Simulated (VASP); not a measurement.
# CsRu4 in VASP: further runs, part 2 of 2

VASP 6.6.1. Earlier steps stand in the parts before.

## Step 3: Single point, PBE

INCAR

```
PREC = Accurate
ENCUT = 520
EDIFF = 1E-7
ISMEAR = 0
SIGMA = 0.1
LREAL = False
LASPH = True
NELM = 60
ALGO = Fast
ISIF = 2
LWAVE = False
LCHARG = False
GGA = PE
NBANDS = 40
```

KPOINTS

```
regular mesh
0
Gamma
  8 8 4
```

POSCAR

```
CsRu4
1.0
    2.0962974144     -3.6283706072      0.0000000000
    2.0962974144      3.6283706072      0.0000000000
    0.0000000000      0.0000000000      8.6991620014
Cs Ru
1 4
Direct
    0.0000000000      0.0000000000      0.0000000000
    0.6667041914      0.3332958086      0.6317945742
    0.3332958086      0.6667041914      0.3682054258
    0.3332958086      0.6667041914      0.6317945742
    0.6667041914      0.3332958086      0.3682054258
```

Potentials or basis: VASP PAW PBE potentials, release 64 (Cs_sv, Ru_pv).

The run is started by

```sh
cat potpaw_PBE.64/Cs_sv/POTCAR potpaw_PBE.64/Ru_pv/POTCAR > POTCAR
mpirun -np 1 vasp_std > vasp.out
```

OUTCAR:

```text
PREC = Accurate
   ENCUT = 520
   EDIFF = 1E-7
   ISMEAR = 0
   LREAL = False
   LASPH = True
   NELM = 60
   ISIF = 2
   GGA = PE

 ion  position               nearest neighbor table
   1  0.000  0.000  0.000-
   2  0.667  0.333  0.632-   5 2.29   4 2.42   4 2.42   4 2.42   3 3.33   3 3.33   3 3.33
   3  0.333  0.667  0.368-   4 2.29   5 2.42   5 2.42   5 2.42   2 3.33   2 3.33   2 3.33
   4  0.333  0.667  0.632-   3 2.29   2 2.42   2 2.42   2 2.42   5 3.33   5 3.33   5 3.33
   5  0.667  0.333  0.368-   2 2.29   3 2.42   3 2.42   3 2.42   4 3.33   4 3.33   4 3.33

  LATTYP: Found a base centered orthorhombic cell.
 ALAT       =     4.1925948288
 B/A-ratio  =     1.7308472463
 C/A-ratio  =     2.0748873565

  Lattice vectors:

 A1 = (   2.0962974144,  -3.6283706072,   0.0000000000)
 A2 = (   2.0962974144,   3.6283706072,   0.0000000000)
 A3 = (   0.0000000000,   0.0000000000,   8.6991620014)

Analysis of symmetry for initial positions (statically):
=====================================================================
 Subroutine PRICEL returns:
 Original cell was already a primitive cell.
[... 178 lines left out ...]

 val. band max:        5.0317661649   @ k =   0.0000   0.0000   0.0000
 cond. band min:       5.1010013148   @ k =   0.0000   0.0000   0.0000
 fundamental gap:      0.0692351499
 Fermi energy:         5.0535955086

 k-point     1 :       0.0000    0.0000    0.0000
  band No.  band energies     occupation
      1     -38.1155      2.00000
      2     -38.0736      2.00000
      3     -38.0735      2.00000
      4     -37.9259      2.00000
      5     -37.9258      2.00000
      6     -37.8443      2.00000
[... 1021 lines left out ...]
     39       7.2921      0.00000
     40       8.3642      0.00000

 [... further k-points ...]

------------------------ aborting loop because EDIFF is reached ----------------------------------------

  FORCE on cell =-STRESS in cart. coord.  units (eV):
  Direction    XX          YY          ZZ          XY          YZ          ZX
  --------------------------------------------------------------------------------------
  -------------------------------------------------------------------------------------
  Total        0.1142986      0.1533241      0.3510940     -0.0000000      0.0000000      0.0000000
  in kB        1.3838193      1.8563041      4.2507151     -0.0000000      0.0000000      0.0000000
  external PRESSURE =       2.4969462 kB  Pullay stress =       0.0000000 kB

 VOLUME and BASIS-vectors are now :
 -----------------------------------------------------------------------------
  energy-cutoff  :      520.00
  volume of cell :      132.33
      direct lattice vectors                 reciprocal lattice vectors
     2.096297414 -3.628370607  0.000000000     0.238515774 -0.137802902  0.000000000
     2.096297414  3.628370607  0.000000000     0.238515774  0.137802902  0.000000000
     0.000000000  0.000000000  8.699162001     0.000000000  0.000000000  0.114953601

 POSITION                                       TOTAL-FORCE (eV/Angst)
 -----------------------------------------------------------------------------------
      0.00000      0.00000      0.00000         0.000000      0.000000      0.000000
      2.09630     -1.20973      5.49608         0.000000      0.000851      0.075466
      2.09630      1.20973      3.20308         0.000000     -0.000851     -0.075466
      2.09630      1.20973      5.49608         0.000000     -0.000851      0.075466
      2.09630     -1.20973      3.20308         0.000000      0.000851     -0.075466
 -----------------------------------------------------------------------------------
    total drift:                                0.000000      0.000000      0.000000

  FREE ENERGIE OF THE ION-ELECTRON SYSTEM (eV)
  ---------------------------------------------------
  free  energy   TOTEN  =       -33.2781293535 eV

  energy  without entropy=      -33.2728147289  energy(sigma->0) =      -33.27547204
```

Run time: 4.1 min. Hardware: 1 thread of Intel Xeon 6975P-C (Granite Rapids), shared host; peak memory 0.42 GiB.

What came out:

```
Free energy            : -33.2781 eV
Pressure               : 0.2 GPa
Largest force          : 0.075 eV/Å
Band gap on the k mesh : zero (an odd number of electrons rules out a gap without spin polarisation)
```

Forces in eV/Å, atoms in the order of the input:
```
Cs   0.000  0.000  0.000
Ru   0.000  0.001  0.075
Ru   0.000 -0.001 -0.075
Ru   0.000 -0.001  0.075
Ru   0.000  0.001 -0.075
```

Stress tensor (GPa, compression positive):
```
0.14 0.00 0.00
0.00 0.19 0.00
0.00 0.00 0.43
```

Levels at points of the mesh, in eV from the Fermi level:
| k point | band 28 | band 29 | band 30 | band 31 | band 32 | band 33 | band 34 | band 35 | band 36 | band 37 |
| --- | --- | --- | --- | --- | --- | --- | --- | --- | --- | --- |
| (0.00, 0.00, 0.00) | -1.73 | -1.32 | -1.31 | -0.94 | -0.94 | -0.77 | -0.77 | -0.02 | 0.05 | 1.37 |
| (0.50, 0.00, 0.00) | -1.44 | -1.22 | -0.79 | -0.57 | -0.47 | 0.90 | 0.93 | 1.28 | 1.58 | 1.86 |
| (0.50, 0.50, 0.00) | -1.44 | -1.22 | -0.79 | -0.57 | -0.47 | 0.91 | 0.92 | 1.27 | 1.58 | 1.86 |
| (0.00, 0.00, 0.50) | -1.74 | -1.30 | -1.30 | -1.29 | -0.97 | -0.97 | -0.78 | -0.78 | 1.40 | 1.40 |
| (0.50, 0.00, 0.50) | -1.55 | -1.37 | -0.47 | -0.40 | -0.03 | 0.68 | 0.93 | 1.28 | 1.76 | 1.82 |
| (0.50, 0.50, 0.50) | -1.55 | -1.38 | -0.47 | -0.40 | -0.03 | 0.68 | 0.92 | 1.27 | 1.76 | 1.82 |

Caveat: spin-orbit coupling is left out, which moves the levels of the heavy elements.

## Step 4: Single point, PBE

This run uses another cell than the first one, of 20.03 Å³/atom.

INCAR

```
SYSTEM = CsRu4
ALGO = Normal
EDIFF = 1E-6
ENCUT = 500
GGA = PE
GGA_COMPAT = .False.
ISIF = 2
ISMEAR = 0
LASPH = .True.
LCHARG = .False.
LREAL = .False.
LWAVE = .False.
NBANDS = 40
NELM = 120
PREC = Accurate
SIGMA = 0.2
```

KPOINTS

```
k-points
0
Gamma
  4 4 3
  0 0 0
```

POSCAR

```
CsRu4
1.0
    4.9443833960      0.0000000029      0.0000000000
   -2.4721917005      4.2819616255      0.0000000000
    0.0000000000      0.0000000000      4.7309836699
Cs Ru
1 4
Direct
    0.0000000000      0.0000000000      0.5000000000
    0.6666666667      0.3333333333      0.0000000000
    0.6666666667      0.3333333333      0.5000000000
    0.3333333333      0.6666666667      0.0000000000
    0.3333333333      0.6666666667      0.5000000000
```

The run is started by

```sh
cat potpaw_PBE.64/Cs_sv/POTCAR potpaw_PBE.64/Ru_pv/POTCAR > POTCAR
mpirun -np 1 vasp_std > vasp.out
```

It took 28 s on 1 thread of Intel Xeon 8481C, shared host; peak memory 0.21 GiB.

The run converged. Its results:

```
Free energy            : -29.7167 eV
Pressure               : 1.0 GPa
Band gap on the k mesh : zero (an odd number of electrons rules out a gap without spin polarisation)
```

Stress tensor (GPa, compression positive):
```
1.16 0.00 0.00
0.00 1.16 0.00
0.00 0.00 0.59
```

Levels at points of the mesh, in eV from the Fermi level:
| k point | band 28 | band 29 | band 30 | band 31 | band 32 | band 33 | band 34 | band 35 | band 36 | band 37 |
| --- | --- | --- | --- | --- | --- | --- | --- | --- | --- | --- |
| (0.00, 0.00, 0.00) | -1.32 | -1.06 | -1.06 | 0.36 | 0.36 | 0.82 | 0.82 | 1.41 | 1.41 | 1.87 |
| (0.50, 0.00, 0.00) | -1.36 | -1.14 | -1.05 | 0.27 | 0.60 | 0.75 | 0.87 | 0.95 | 1.27 | 1.49 |

Caveat: the k points lie up to 0.44 Å⁻¹ apart, too coarse for converged energies and pressures of a metal; spin-orbit coupling is left out, which moves the levels of the heavy elements.

## Step 5: Overview

```tsv
cell	k mesh	cutoff (eV)	smearing	gap on the mesh (eV)	pressure (GPa)	largest force (eV/Å)
a = 4.190, b = 4.190, c = 8.699 Å, angles 90.0, 90.0, 120.0°, 5 atoms, atomic positions A	6 × 6 × 4	520	gaussian 0.2 eV	none	0.4	0.17
a = 4.190, b = 4.190, c = 8.699 Å, angles 90.0, 90.0, 120.0°, 5 atoms, atomic positions A	8 × 8 × 4	520	gaussian 0.1 eV	none	0.2	0.08
a = 4.944, b = 4.944, c = 4.731 Å, angles 90.0, 90.0, 120.0°, 5 atoms, atomic positions B	4 × 4 × 3	500	gaussian 0.2 eV	none	1.0	-
```

Alike in all rows: task single point; level PBE; potentials or basis VASP PAW PBE potentials, release 64 (Cs_sv, Ru_pv); no spin polarisation.

Caveats: some runs use coarse meshes; spin-orbit coupling is left out, which moves the levels of the heavy elements.

Absolute energies hang on the potentials; compare differences alone.

The gap in the log of VASP goes by the Fermi energy; the results here count the filled bands.